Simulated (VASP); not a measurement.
# MnAl3 (Fm-3m) in VASP: single point with PBEsol

Aim: the single point of MnAl3 with PBEsol.

Program: VASP 6.6.1. These are calculated values, not measurements. Logs are shortened: lines on timing, memory, paths and dates and some standing lists are left out, and cuts for length are marked.

### Step 1. The cell of the first run

It takes space group Fm-3m (No. 225, cubic). Conventional cell: a = 6.016 Å, b = 6.016 Å, c = 6.016 Å, α = 90.00°, β = 90.00°, γ = 90.00°. Al (site symmetry -43m) has 10 Al at 2.60 to 3.01 Å and 4 Mn at 2.60 Å within 3.4 Å. Al (site symmetry m-3m) has 8 Al at 2.60 Å and 6 Mn at 3.01 Å within 3.4 Å. Within 3.4 Å of Mn (site symmetry m-3m) lie 14 Al at 2.60 to 3.01 Å.

### Step 2. Single point, PBEsol, non-collinear spin, typed start, spin-orbit coupling

Contents of INCAR:

```
SYSTEM = MnAl3
PREC = Accurate
ENCUT = 520
EDIFF = 1E-6
ISMEAR = 0
SIGMA = 0.1
LREAL = .False.
LASPH = .True.
NELM = 150
ALGO = Normal
ISIF = 2
LWAVE = .False.
LCHARG = .False.
MAGMOM = 0 0 0 0 0 0 0 0 0 0 0 4
LORBIT = 11
LSORBIT = .True.
GGA_COMPAT = .False.
LORBMOM = .True.
LMAXMIX = 4
GGA = PS
NBANDS = 36
```

Contents of KPOINTS:

```
Automatic mesh
0
Gamma
  12 12 12
  0 0 0
```

Contents of POSCAR:

```
MnAl3
1.0
    0.0000000000      3.0078250287      3.0078250287
    3.0078250287      0.0000000000      3.0078250287
    3.0078250287      3.0078250287      0.0000000000
Al Mn
3 1
Direct
    0.2500000000      0.2500000000      0.2500000000
    0.7500000000      0.7500000000      0.7500000000
    0.5000000000      0.5000000000      0.5000000000
    0.0000000000      0.0000000000      0.0000000000
```

Potentials or basis: VASP PAW PBE potentials, release 64 (Al, Mn_pv).

Launch:

```sh
$ cat potpaw_PBE.64/Al/POTCAR potpaw_PBE.64/Mn_pv/POTCAR > POTCAR
$ mpirun -np 1 vasp_ncl > vasp.out
```

OUTCAR:

```text
SYSTEM = MnAl3
   PREC = Accurate
   ENCUT = 520
   EDIFF = 1E-6
   ISMEAR = 0
   LREAL = .False.
   LASPH = .True.
   NELM = 150
   ISIF = 2
   LORBIT = 11
   LSORBIT = .True.
   GGA = PS

 ion  position               nearest neighbor table
   1  0.250  0.250  0.250-   4 2.60   4 2.60   4 2.60   3 2.60   4 2.60   3 2.60   3 2.60   3 2.60
                             2 3.01   2 3.01   2 3.01   2 3.01   2 3.01   2 3.01
   2  0.750  0.750  0.750-   3 2.60   3 2.60   3 2.60   3 2.60   4 2.60   4 2.60   4 2.60   4 2.60
                             1 3.01   1 3.01   1 3.01   1 3.01   1 3.01   1 3.01
   3  0.500  0.500  0.500-   1 2.60   1 2.60   1 2.60   1 2.60   2 2.60   2 2.60   2 2.60   2 2.60
                             4 3.01   4 3.01   4 3.01   4 3.01   4 3.01   4 3.01
   4  0.000  0.000  0.000-   2 2.60   2 2.60   2 2.60   1 2.60   2 2.60   1 2.60   1 2.60   1 2.60
                             3 3.01   3 3.01   3 3.01   3 3.01   3 3.01   3 3.01

  LATTYP: Found a face centered cubic cell.
 ALAT       =     6.0156500574

  Lattice vectors:

 A1 = (   0.0000000000,   3.0078250287,   3.0078250287)
 A2 = (   3.0078250287,   0.0000000000,   3.0078250287)
 A3 = (   3.0078250287,   3.0078250287,   0.0000000000)

Analysis of symmetry for initial positions (statically):
=====================================================================
 Subroutine PRICEL returns:
 Original cell was already a primitive cell.

 Routine SETGRP: Setting up the symmetry group for a
 face centered cubic supercell.

 Subroutine GETGRP returns: Found 48 space group operations
 (whereof 48 operations were pure point group operations)
 out of a pool of 48 trial point group operations.

The static configuration has the point symmetry O_h .

Analysis of symmetry for dynamics (positions and initial velocities):
=====================================================================
 Subroutine PRICEL returns:
 Original cell was already a primitive cell.

 Routine SETGRP: Setting up the symmetry group for a
 face centered cubic supercell.

 Subroutine GETGRP returns: Found 48 space group operations
 (whereof 48 operations were pure point group operations)
 out of a pool of 48 trial point group operations.

The dynamic configuration has the point symmetry O_h .

Analysis of structural, dynamic, and magnetic symmetry:
=====================================================================
 Subroutine PRICEL returns:
 Original cell was already a primitive cell.

 Routine SETGRP: Setting up the symmetry group for a
 face centered cubic supercell.

 Subroutine GETGRP returns: Found  8 space group operations
 (whereof  8 operations were pure point group operations)
 out of a pool of 48 trial point group operations.

The overall configuration has the point symmetry C_4h.

 Subroutine INISYM returns: Found  8 space group operations
 (whereof  8 operations are pure point group operations),
 and found     1 'primitive' translations

----------------------------------------------------------------------------------------

                                     Primitive cell

  volume of cell :      54.4237

  direct lattice vectors                    reciprocal lattice vectors
     0.000000000  3.007825029  3.007825029    -0.166233074  0.166233074  0.166233074
     3.007825029  0.000000000  3.007825029     0.166233074 -0.166233074  0.166233074
     3.007825029  3.007825029  0.000000000     0.166233074  0.166233074 -0.166233074

  length of vectors
     4.253706949  4.253706949  4.253706949     0.287924130  0.287924130  0.287924130

  position of ions in fractional coordinates (direct lattice)
     0.250000000  0.250000000  0.250000000
     0.750000000  0.750000000  0.750000000
     0.500000000  0.500000000  0.500000000
     0.000000000  0.000000000  0.000000000

  ion indices of the primitive-cell ions
   primitive index   ion index
                 1           1
                 2           2
                 3           3
                 4           4
[... 117 lines left out ...]
  ext. energy  EPLUGINS =         0.00000000
  ---------------------------------------------------
  free energy    TOTEN  =       -21.65553590 eV

  energy without entropy =      -21.63759079  energy(sigma->0) =      -21.64656334

 E-fermi :   9.4336     XC(G=0): -11.4134

 val. band max:        9.4322137316   @ k =   0.0000   0.1667   0.5000
 cond. band min:       9.4363148695   @ k =   0.2500   0.3333  -0.4167
 fundamental gap:      0.0041011379
 Fermi energy:         9.4336168119

 k-point     1 :       0.0000    0.0000    0.0000
  band No.  band energies     occupation
      1     -39.1059      1.00000
      2     -38.7946      1.00000
      3     -38.1011      1.00000
      4     -37.2808      1.00000
      5     -36.9698      1.00000
      6     -36.7310      1.00000
[... 877 lines left out ...]
     33      15.0249      0.00000
     34      15.1632      0.00000

 [... further k-points ...]

 [bands above 34 left out]

------------------------ aborting loop because EDIFF is reached ----------------------------------------

  FORCE on cell =-STRESS in cart. coord.  units (eV):
  Direction    XX          YY          ZZ          XY          YZ          ZX
  --------------------------------------------------------------------------------------
  -------------------------------------------------------------------------------------
  Total        0.0450290      0.0450290      0.0444282      0.0000002      0.0000000      0.0000000
  in kB        1.3256077      1.3256077      1.3079223      0.0000062      0.0000000      0.0000000
  external PRESSURE =       1.3197126 kB  Pullay stress =       0.0000000 kB

 VOLUME and BASIS-vectors are now :
 -----------------------------------------------------------------------------
  energy-cutoff  :      520.00
  volume of cell :       54.42
      direct lattice vectors                 reciprocal lattice vectors
     0.000000000  3.007825029  3.007825029    -0.166233074  0.166233074  0.166233074
     3.007825029  0.000000000  3.007825029     0.166233074 -0.166233074  0.166233074
     3.007825029  3.007825029  0.000000000     0.166233074  0.166233074 -0.166233074

 POSITION                                       TOTAL-FORCE (eV/Angst)
 -----------------------------------------------------------------------------------
      1.50391      1.50391      1.50391         0.000000     -0.000000      0.000000
      4.51174      4.51174      4.51174         0.000000      0.000000     -0.000000
      3.00783      3.00783      3.00783        -0.000000     -0.000000     -0.000000
      0.00000      0.00000      0.00000        -0.000000     -0.000000     -0.000000
 -----------------------------------------------------------------------------------
    total drift:                                0.000000     -0.000000     -0.000000

  FREE ENERGIE OF THE ION-ELECTRON SYSTEM (eV)
  ---------------------------------------------------
  free  energy   TOTEN  =       -21.6555359021 eV

  energy  without entropy=      -21.6375907866  energy(sigma->0) =      -21.64656334

 orbital moment (x)

 # of ion     p       d       tot
 ----------------------------------------
  1        -0.000   0.000  -0.000
  2        -0.000   0.000  -0.000
  3        -0.000   0.000  -0.000
  4         0.000  -0.000  -0.000
 ----------------------------------------
           -0.000  -0.000  -0.000

 orbital moment (y)

 # of ion     p       d       tot
 ----------------------------------------
  1         0.000   0.000   0.000
  2         0.000   0.000   0.000
  3        -0.000   0.000  -0.000
  4         0.000  -0.000  -0.000
 ----------------------------------------
            0.000  -0.000  -0.000

 orbital moment (z)

 # of ion     p       d       tot
 ----------------------------------------
  1         0.001   0.000   0.001
  2         0.001   0.000   0.001
  3         0.000   0.000   0.000
  4        -0.001   0.057   0.056
 ----------------------------------------
            0.001   0.057   0.058

 Spin-Orbit-Coupling matrix elements

 Ion:    1  E_soc:     -0.0001626
 l=   1
     0.0000000    -0.0000262    -0.0000288
    -0.0000262     0.0000000    -0.0000262
    -0.0000288    -0.0000262     0.0000000
 l=   2
     0.0000000     0.0000000     0.0000000     0.0000000     0.0000000
     0.0000000     0.0000000     0.0000000     0.0000000     0.0000000
     0.0000000     0.0000000     0.0000000     0.0000000     0.0000000
     0.0000000     0.0000000     0.0000000     0.0000000     0.0000000
     0.0000000     0.0000000     0.0000000     0.0000000     0.0000000
 l=   3
     0.0000000     0.0000000     0.0000000     0.0000000     0.0000000     0.0000000     0.0000000
     0.0000000     0.0000000     0.0000000     0.0000000     0.0000000     0.0000000     0.0000000
     0.0000000     0.0000000     0.0000000     0.0000000     0.0000000     0.0000000     0.0000000
     0.0000000     0.0000000     0.0000000     0.0000000     0.0000000     0.0000000     0.0000000
[... 49 lines left out ...]
 l=   2
     0.0000000    -0.0002274     0.0000000    -0.0002274    -0.0012535
    -0.0002274     0.0000000    -0.0008492    -0.0003359    -0.0002836
     0.0000000    -0.0008492     0.0000000    -0.0008492     0.0000000
    -0.0002274    -0.0003359    -0.0008492     0.0000000    -0.0002836
    -0.0012535    -0.0002836     0.0000000    -0.0002836     0.0000000
 l=   3
     0.0000000     0.0000000     0.0000000     0.0000000     0.0000000     0.0000000     0.0000000
     0.0000000     0.0000000     0.0000000     0.0000000     0.0000000     0.0000000     0.0000000
     0.0000000     0.0000000     0.0000000     0.0000000     0.0000000     0.0000000     0.0000000
     0.0000000     0.0000000     0.0000000     0.0000000     0.0000000     0.0000000     0.0000000
     0.0000000     0.0000000     0.0000000     0.0000000     0.0000000     0.0000000     0.0000000
     0.0000000     0.0000000     0.0000000     0.0000000     0.0000000     0.0000000     0.0000000
     0.0000000     0.0000000     0.0000000     0.0000000     0.0000000     0.0000000     0.0000000

 total charge

# of ion       s       p       d       tot
------------------------------------------
    1        0.393   0.413   0.000   0.805
    2        0.393   0.413   0.000   0.805
    3        0.386   0.411   0.000   0.797
    4        0.345   6.250   5.263  11.858
--------------------------------------------------
tot          1.516   7.486   5.263  14.265

 magnetization (x)

# of ion       s       p       d       tot
------------------------------------------
    1        0.000   0.000   0.000   0.000
    2        0.000   0.000   0.000   0.000
    3        0.000   0.000   0.000   0.000
    4        0.000   0.000   0.000   0.000
--------------------------------------------------
tot          0.000   0.000   0.000   0.000

 magnetization (y)

# of ion       s       p       d       tot
------------------------------------------
    1        0.000   0.000   0.000   0.000
    2        0.000   0.000   0.000   0.000
    3        0.000   0.000   0.000   0.000
    4        0.000   0.000   0.000   0.000
--------------------------------------------------
tot          0.000   0.000   0.000   0.000

 magnetization (z)

# of ion       s       p       d       tot
------------------------------------------
    1       -0.013  -0.006   0.000  -0.019
    2       -0.013  -0.006   0.000  -0.019
    3       -0.014  -0.005   0.000  -0.019
    4        0.002   0.045   1.316   1.363
--------------------------------------------------
tot         -0.038   0.029   1.316   1.307
```

Wall time 22 min (1 thread of Oxide Virtual Turin-like, shared host); peak memory 0.74 GiB.

What came out:

```
Free energy                                           : -21.6555 eV
Pressure                                              : 0.1 GPa
Net moment                                            : 1.38 μB per cell
Valence electrons inside the program's atomic spheres : Al 0.81, 0.80 (each value once); Mn 11.86
```

Moments on the atoms (μB; x, y, z):
```
Al   0.00  0.00 -0.02
Al   0.00  0.00 -0.02
Al   0.00  0.00 -0.02
Mn   0.00  0.00  1.36
```

Caveat: the PAW data sets were made with another functional, which shifts forces and pressure a little.
